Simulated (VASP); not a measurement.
P2C3, 5 atoms in the cell. The structure is trigonal, space group R32 (No. 155). Conventional cell: a = 5.835 Å, b = 5.835 Å, c = 7.025 Å, α = 90.00°, β = 90.00°, γ = 120.00°. P (site symmetry 3) has 6 C at 2.28 to 2.30 Å within 3.0 Å. Within 3.0 Å of C (site symmetry 2) lie 4 P at 2.28 to 2.30 Å and 4 C at 2.49 to 2.53 Å. The cell was generated, and may not be a known phase.

```yaml
Program: VASP 6.6.1
Task: relaxation of cell and atoms
Functional: PBE
Potentials_or_basis: VASP PAW PBE potentials, release 64 (P, C)
Cutoff: 600 eV
k_mesh: 4 × 4 × 4
Occupations: gaussian, width 0.2 eV
Spin: no spin polarisation
Dipole_correction: no
Further_INCAR_settings: ALGO = Normal; EDIFF = 1e-07; IBRION = 2; EDIFFG = -0.08; NSW = 36; ISIF = 3
```

Potentials or basis: VASP PAW PBE potentials, release 64 (P, C).

Run with:

```bash
$ cat potpaw_PBE.64/P/POTCAR potpaw_PBE.64/C/POTCAR > POTCAR
$ mpirun -np 1 vasp_std > vasp.out
```

Hardware: 1 thread of Intel(R) Xeon(R) Processor (Emerald Rapids) (shared host).

Task: How long does it take, and how much memory?

Result: Wall time 4.1 min on 1 thread of Intel(R) Xeon(R) Processor (Emerald Rapids), on a shared host, peak memory 0.21 GiB. Counts: scf iterations 142, k points 13, ion steps 17.
